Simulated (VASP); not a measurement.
# InAs (Fm-3m) in VASP: settings compared

The runs below take InAs through single point, with PBE-based screened hybrid with 25 % exact exchange, PBEsol-based screened hybrid with 25 % exact exchange.

All numbers are computed with VASP 6.6.1; they aren't measurements. Logs are shortened: lines on timing, memory, paths and dates and some standing lists are left out, and cuts for length are marked.

### Step 1. The cell of the first run

It takes space group Fm-3m (No. 225, cubic). The conventional cell has a = 5.708 Å, b = 5.708 Å, c = 5.708 Å, α = 90.00°, β = 90.00°, γ = 90.00°. In (site symmetry m-3m) has 6 As at 2.85 Å within 3.8 Å. As (site symmetry m-3m) has 6 In at 2.85 Å within 3.8 Å.

### Step 2. Single point, PBE-based screened hybrid with 25 % exact exchange

The input, POSCAR:

```
InAs
1.0
    0.0000000000      2.8541746491      2.8541746491
    2.8541746491      0.0000000000      2.8541746491
    2.8541746491      2.8541746491      0.0000000000
In As
1 1
Direct
    0.5000000000      0.5000000000      0.5000000000
    0.0000000000      0.0000000000      0.0000000000
```

The input, INCAR.step1:

```
PREC = Accurate
ENCUT = 520
EDIFF = 1E-5
ISMEAR = -1
SIGMA = 0.05
LREAL = F
LASPH = T
NELM = 80
ALGO = Normal
ISIF = 2
LWAVE = T
LCHARG = F
GGA = PE
NBANDS = 16
```

The input, INCAR.step2:

```
PREC = Accurate
ENCUT = 520
EDIFF = 1E-6
ISMEAR = -1
SIGMA = 0.05
LREAL = F
LASPH = T
NELM = 80
ALGO = Normal
ISIF = 2
LWAVE = F
LCHARG = F
GGA = PE
LHFCALC = T
AEXX = 0.25
HFSCREEN = 0.3
PRECFOCK = Normal
ISTART = 1
NBANDS = 16
```

The input, KPOINTS:

```
regular mesh
0
Gamma
  4 4 4
```

Potentials or basis: VASP PAW PBE potentials, release 64 (In_d, As).

Run with:

```
$ cat potpaw_PBE.64/In_d/POTCAR potpaw_PBE.64/As/POTCAR > POTCAR
$ cp INCAR.step1 INCAR
$ mpirun -np 1 vasp_std > vasp.out
$ cp INCAR.step2 INCAR
$ mpirun -np 1 vasp_std > vasp.out
```

OUTCAR:

```text
PREC = Accurate
   ENCUT = 520
   EDIFF = 1E-6
   ISMEAR = -1
   LREAL = F
   LASPH = T
   NELM = 80
   ISIF = 2
   GGA = PE
   LHFCALC = T
   AEXX = 0.25
   HFSCREEN = 0.3
   PRECFOCK = Normal
   ISTART = 1

 ion  position               nearest neighbor table
   1  0.500  0.500  0.500-   2 2.85   2 2.85   2 2.85   2 2.85   2 2.85   2 2.85
   2  0.000  0.000  0.000-   1 2.85   1 2.85   1 2.85   1 2.85   1 2.85   1 2.85

  LATTYP: Found a face centered cubic cell.
 ALAT       =     5.7083492982

  Lattice vectors:

 A1 = (   0.0000000000,   2.8541746491,   2.8541746491)
 A2 = (   2.8541746491,   0.0000000000,   2.8541746491)
 A3 = (   2.8541746491,   2.8541746491,   0.0000000000)

Analysis of symmetry for initial positions (statically):
=====================================================================
 Subroutine PRICEL returns:
 Original cell was already a primitive cell.

 Routine SETGRP: Setting up the symmetry group for a
 face centered cubic supercell.

 Subroutine GETGRP returns: Found 48 space group operations
 (whereof 48 operations were pure point group operations)
 out of a pool of 48 trial point group operations.

The static configuration has the point symmetry O_h .

Analysis of symmetry for dynamics (positions and initial velocities):
=====================================================================
 Subroutine PRICEL returns:
 Original cell was already a primitive cell.

 Routine SETGRP: Setting up the symmetry group for a
 face centered cubic supercell.

 Subroutine GETGRP returns: Found 48 space group operations
 (whereof 48 operations were pure point group operations)
 out of a pool of 48 trial point group operations.

The dynamic configuration has the point symmetry O_h .

 Subroutine INISYM returns: Found 48 space group operations
 (whereof 48 operations are pure point group operations),
 and found     1 'primitive' translations

----------------------------------------------------------------------------------------

                                     Primitive cell

  volume of cell :      46.5020

  direct lattice vectors                    reciprocal lattice vectors
     0.000000000  2.854174649  2.854174649    -0.175181992  0.175181992  0.175181992
[... 72 lines left out ...]
   NSW    =      0    number of steps for IOM
   IBRION =     -1    ionic relax: 0-MD 1-quasi-New 2-CG
   NFREE  =      0    steps in history (QN), initial steepest desc. (CG)
   ISIF   =      2    stress and relaxation
   ISYM   =      3    0-nonsym 1-usesym 2-fastsym
   POTIM  = 0.5000    time-step for ionic-motion
   TEBEG  =    0.0;   TEEND  =   0.0 temperature during run
   PSTRESS=    0.0 pullay stress
   NELECT =      18.0000    total number of electrons
   NUPDOWN=      -1.0000    fix difference up-down
   EMIN   =  10.00;   EMAX   =-10.00  energy-range for DOS
   EFERMI =   0.00;   METHOD = LEGACY
   ISMEAR =    -1;   SIGMA  =   0.05  broadening in eV -4-tet -1-fermi 0-gaus
   EFERMI_NEDOS =   21; number of points for ismear=-14 and -15
   IALGO  =     38    algorithm
   IMIX   =      1    mixing-type and parameters
     AMIX     =   0.40;   BMIX     =  1.00
     AMIX_MAG =   1.60;   BMIX_MAG =  1.00
  volume/ion in A,a.u.               =      23.25       156.91
  Fermi-wavevector in a.u.,A,eV,Ry     =   1.193095  2.254623 19.367571  1.423476
  Thomas-Fermi vector in A             =   2.329118
   LORBIT       =      0    0 simple, 1 ext, 2 COOP (PROOUT), +10 PAW based schemes
   GGA     = PE    functional components
   LHFCALC =     T    Hartree Fock is set to
   PRECFOCK=normal    Normal, Fast or Accurate (Low or Medium for compatibility)
   ENCUT4O =  -1.0   cutoff for four orbital integrals eV
   NKREDX  =     1    reduce k-point grid by
   NKREDY  =     1    reduce k-point grid by
   NKREDZ  =     1    reduce k-point grid by
   AEXX    =    0.2500 exact exchange contribution
   HFSCREEN=    0.3000 screening length (either q_TF or 0.3 A-1)
   HFSCREENC=   0.3000 screening length for correlation (either q_TF or 0.3 A-1)
   ENCUTFOCK=  -1.0 apply spherical cutoff to Coloumb kernel
   IVDW    =     0    specifies the selected vdW correction
   LEPSILON=     F    determine dielectric tensor
   LRPA    =     F    only Hartree local field effects (RPA)
 non-spin polarized calculation
  energy-cutoff  :      520.00
  volume of cell :       46.50
 maximum number of plane-waves:      1283
 NGX is ok and might be reduce to    30

 number of electron      17.9999992 magnetization

 Free energy of the ion-electron system (eV)
  ---------------------------------------------------
  ext. energy  EPLUGINS =         0.00000000
  ---------------------------------------------------
  free energy    TOTEN  =        -8.09523475 eV

  energy without entropy =       -8.08489847  energy(sigma->0) =       -8.09006661

 E-fermi :   6.2560     XC(G=0):  -8.5896

 val. band max:        6.2555830471   @ k =   0.5000   0.0000   0.0000
 cond. band min:       6.5473959608   @ k =   0.5000   0.2500   0.0000
 fundamental gap:      0.2918129137
 Fermi energy:         6.2559754016

 k-point     1 :       0.0000    0.0000    0.0000
  band No.  band energies     occupation
      1     -10.3368      2.00000
      2     -10.3368      2.00000
      3     -10.3110      2.00000
      4     -10.3109      2.00000
      5     -10.3109      2.00000
      6      -7.3698      2.00000
[... 129 lines left out ...]
      3     -10.2924      2.00000
      4     -10.2924      2.00000
      5     -10.2295      2.00000
      6      -4.3636      2.00000
[... 8 lines left out ...]
     15      17.7597      0.00000
     16      21.4372      0.00000

------------------------ aborting loop because EDIFF is reached ----------------------------------------

  FORCE on cell =-STRESS in cart. coord.  units (eV):
  Direction    XX          YY          ZZ          XY          YZ          ZX
  --------------------------------------------------------------------------------------
  -------------------------------------------------------------------------------------
  Total       -0.0548859     -0.0548859     -0.0548859     -0.0000000     -0.0000000     -0.0000000
  in kB       -1.8910361     -1.8910361     -1.8910361     -0.0000000     -0.0000000     -0.0000000
  external PRESSURE =      -1.8910361 kB  Pullay stress =       0.0000000 kB

 VOLUME and BASIS-vectors are now :
 -----------------------------------------------------------------------------
  energy-cutoff  :      520.00
  volume of cell :       46.50
      direct lattice vectors                 reciprocal lattice vectors
     0.000000000  2.854174649  2.854174649    -0.175181992  0.175181992  0.175181992
     2.854174649  0.000000000  2.854174649     0.175181992 -0.175181992  0.175181992
     2.854174649  2.854174649  0.000000000     0.175181992  0.175181992 -0.175181992

 POSITION                                       TOTAL-FORCE (eV/Angst)
 -----------------------------------------------------------------------------------
      2.85417      2.85417      2.85417         0.000000      0.000000     -0.000000
      0.00000      0.00000      0.00000        -0.000000     -0.000000      0.000000
 -----------------------------------------------------------------------------------
    total drift:                                0.000000      0.000001     -0.000001

  FREE ENERGIE OF THE ION-ELECTRON SYSTEM (eV)
  ---------------------------------------------------
  free  energy   TOTEN  =        -8.0952347487 eV

  energy  without entropy=       -8.0848984689  energy(sigma->0) =       -8.09006661
```

OUTCAR.step1:

```text
PREC = Accurate
   ENCUT = 520
   EDIFF = 1E-5
   ISMEAR = -1
   LREAL = F
[... 355 lines left out ...]
      2.85417      2.85417      2.85417         0.000000      0.000000      0.000000
      0.00000      0.00000      0.00000        -0.000000     -0.000000     -0.000000
 -----------------------------------------------------------------------------------
    total drift:                                0.000000      0.000000      0.000000

  FREE ENERGIE OF THE ION-ELECTRON SYSTEM (eV)
  ---------------------------------------------------
  free  energy   TOTEN  =        -6.9825302924 eV

  energy  without entropy=       -6.9584494990  energy(sigma->0) =       -6.97048990
```

OSZICAR.step1:

```text
N       E                     dE             d eps       ncg     rms          rms(c)
DAV:   1     0.933664296722E+02    0.93366E+02   -0.90445E+03   256   0.136E+03
DAV:   2    -0.218759070544E+01   -0.95554E+02   -0.92784E+02   280   0.269E+02
DAV:   3    -0.716176113666E+01   -0.49742E+01   -0.49333E+01   336   0.607E+01
DAV:   4    -0.726360926441E+01   -0.10185E+00   -0.10182E+00   320   0.962E+00
DAV:   5    -0.726888596050E+01   -0.52767E-02   -0.52767E-02   352   0.188E+00    0.396E+00
DAV:   6    -0.699273735525E+01    0.27615E+00   -0.42399E-01   352   0.108E+01    0.207E+00
DAV:   7    -0.698254430071E+01    0.10193E-01   -0.86456E-02   392   0.255E+00    0.702E-01
DAV:   8    -0.698323205708E+01   -0.68776E-03   -0.14550E-02   376   0.175E+00    0.213E-01
DAV:   9    -0.698249413802E+01    0.73792E-03   -0.37405E-03   384   0.912E-01    0.811E-02
DAV:  10    -0.698252038482E+01   -0.26247E-04   -0.25207E-04   336   0.128E-01    0.690E-02
DAV:  11    -0.698255734318E+01   -0.36958E-04   -0.13967E-04   384   0.122E-01    0.333E-02
DAV:  12    -0.698252982251E+01    0.27521E-04   -0.61195E-05   376   0.775E-02    0.266E-03
DAV:  13    -0.698253029240E+01   -0.46988E-06   -0.32167E-06   200   0.107E-02
   1 F= -.69825303E+01 E0= -.69704899E+01  d E =-.240808E-01
```

It took 5.8 min on 1 thread of Intel Xeon Platinum 8488C (Sapphire Rapids), shared host; peak memory 0.27 GiB.

What came out:

| Property | Result |
| --- | --- |
| Free energy | -8.0952 eV |
| Pressure | -0.2 GPa |
| Band gap on the k mesh | zero (bands 9 and 10 overlap by 2.73 eV) |

Levels at points of the mesh, in eV from the Fermi level:
| k point | band 6 | band 7 | band 8 | band 9 | band 10 | band 11 | band 12 | band 13 |
| --- | --- | --- | --- | --- | --- | --- | --- | --- |
| (0.00, 0.00, 0.00) | -13.63 | -0.43 | -0.43 | -0.43 | -0.28 | 7.45 | 7.45 | 7.45 |
| (0.50, 0.00, 0.00) | -11.63 | -7.47 | 0.00 | 0.00 | 2.34 | 3.40 | 3.40 | 5.01 |
| (0.50, 0.50, 0.00) | -10.65 | -5.49 | -3.12 | -2.73 | -2.73 | 3.94 | 10.07 | 10.07 |

Caveat: the k points lie up to 0.48 Å⁻¹ apart, too coarse for converged energies and pressures of a metal; the PAW data sets were made with another functional, which shifts forces and pressure a little; spin-orbit coupling is left out, which moves the levels of the heavy elements.

### Step 3. Single point, PBEsol-based screened hybrid with 25 % exact exchange

This run uses another cell than the first one, of 23.82 Å³/atom.

The input, POSCAR:

```
InAs
1.0
    0.0000000000      2.8773040000      2.8773040000
    2.8773040000      0.0000000000      2.8773040000
    2.8773040000      2.8773040000      0.0000000000
In As
1 1
Direct
    0.5000000000      0.5000000000      0.5000000000
    0.0000000000      0.0000000000      0.0000000000
```

The input, INCAR.step1:

```
SYSTEM = InAs
  ALGO = Normal
  EDIFF = 1E-5
  ENCUT = 520
  GGA = PE
  ISIF = 2
  ISMEAR = -1
  LASPH = .True.
  LCHARG = .False.
  LREAL = .False.
  LWAVE = .True.
  NBANDS = 16
  NELM = 80
  PREC = Accurate
  SIGMA = 0.05
```

The input, INCAR.step2:

```
SYSTEM = InAs
  AEXX = 0.25
  ALGO = Normal
  EDIFF = 1E-7
  ENCUT = 520
  GGA = PS
  HFSCREEN = 0.207
  ISIF = 2
  ISMEAR = -1
  ISTART = 1
  LASPH = .True.
  LCHARG = .False.
  LHFCALC = .True.
  LREAL = .False.
  LWAVE = .False.
  NBANDS = 16
  NELM = 80
  PREC = Accurate
  PRECFOCK = Normal
  SIGMA = 0.05
```

The input, KPOINTS:

```
k-points
0
Gamma
  4 4 4
  0 0 0
```

Potentials or basis: VASP PAW PBE potentials, release 64 (In_d, As).

Run with:

```
$ cat potpaw_PBE.64/In_d/POTCAR potpaw_PBE.64/As/POTCAR > POTCAR
$ cp INCAR.step1 INCAR
$ mpirun -np 1 vasp_std > vasp.out
$ cp INCAR.step2 INCAR
$ mpirun -np 1 vasp_std > vasp.out
```

Wall time 5.9 min (1 thread of Intel Xeon Platinum 8488C (Sapphire Rapids), shared host); peak memory 0.27 GiB.

The run converged. Its results:

```yaml
Free_energy: -8.9219 eV
Pressure: -4.2 GPa
Band_gap_on_the_k_mesh: zero (bands 9 and 10 overlap by 2.72 eV)
```

Levels at points of the mesh, in eV from the Fermi level:
```csv
k point,band 7,band 8,band 9,band 10,band 11,band 12
"(0.00, 0.00, 0.00)",-0.51,-0.46,-0.46,-0.46,7.56,7.56
"(0.50, 0.00, 0.00)",-7.52,0.00,0.00,2.37,3.47,3.47
"(0.50, 0.50, 0.00)",-5.48,-3.22,-2.72,-2.72,4.07,10.00
```

Caveat: the k points lie up to 0.47 Å⁻¹ apart, too coarse for converged energies and pressures of a metal; the PAW data sets were made with another functional, which shifts forces and pressure a little; spin-orbit coupling is left out, which moves the levels of the heavy elements.

The gap in the log of VASP goes by the Fermi energy; the results here count the filled bands.